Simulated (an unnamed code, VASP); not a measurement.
Two plane-wave programs on MnH4

```
Mn H
1.0
     2.22141   -4.08034    0.00000
     2.22141    4.08034    0.00000
     0.00000    0.00000    2.53396
Mn H
1 4
Direct
  0.00000 0.00000 0.00000
  0.85995 0.14005 0.50000
  0.14005 0.85995 0.50000
  0.40386 0.40386 0.00000
  0.59614 0.59614 0.00000
```

Change from the starting cell: species swapped into the OsCl4 type (Cmmm, No. 65).

Alike in both runs: functional PBE; k mesh 3 × 3 × 5; occupations gaussian, width 0.15 eV; collinear spin.

The unnamed code relaxed the structure, and its values are those at the end. VASP's run is a single point on that final structure, the one shown.

|  | VASP | unnamed code |
| --- | --- | --- |
| version | VASP 6.6.1 | unnamed code |
| potentials or method | VASP PAW PBE potentials, release 64 (Mn_pv, H) | scalar-relativistic, plane waves, PAW |
| plane-wave cutoff (eV) | 500 | 420 |
| valence electrons in the cell | 17 | 19 |

VASP gave:

| Property | Result |
| --- | --- |
| gap on the k mesh at the Fermi level (eV) | none |
| pressure (GPa) | 0.1 |
| rms of the force components (eV/Å) | 0.020 |
| net moment per atom (μB) | 0.56 |
| size of the moment on the site where the two differ most (μB) | 2.74 |

What did the unnamed code give for the same quantities?

gap on the k mesh at the Fermi level (eV): none; pressure (GPa): 0.3; rms of the force components (eV/Å): 0.016; net moment per atom (μB): 0.56; size of the moment on the site where the two differ most (μB): 2.15.

Site moments also hang on the region over which each program counts them. A gap of «none» marks a metal or a gap that the smearing closes. VASP's potentials hold 17 valence electrons a cell and the unnamed code's 19, so a difference there can come from the potentials and not from the codes.

The k mesh is coarse, so the values compare programs but aren't converged.

How long it took:

- unnamed code: 20 s of wall time on 1 thread of an Intel Xeon Platinum 8488C (Sapphire Rapids), started by `dft run input.yaml --threads 1 --pin off --max-ram 2560MiB --backend cpu --events-out ev --progress --plain --runs-dir out`.

Each run was timed once on a host shared with other jobs, which can slow it. The unnamed code's time covers its whole relaxation, of 17 steps. The unnamed code was a development build.
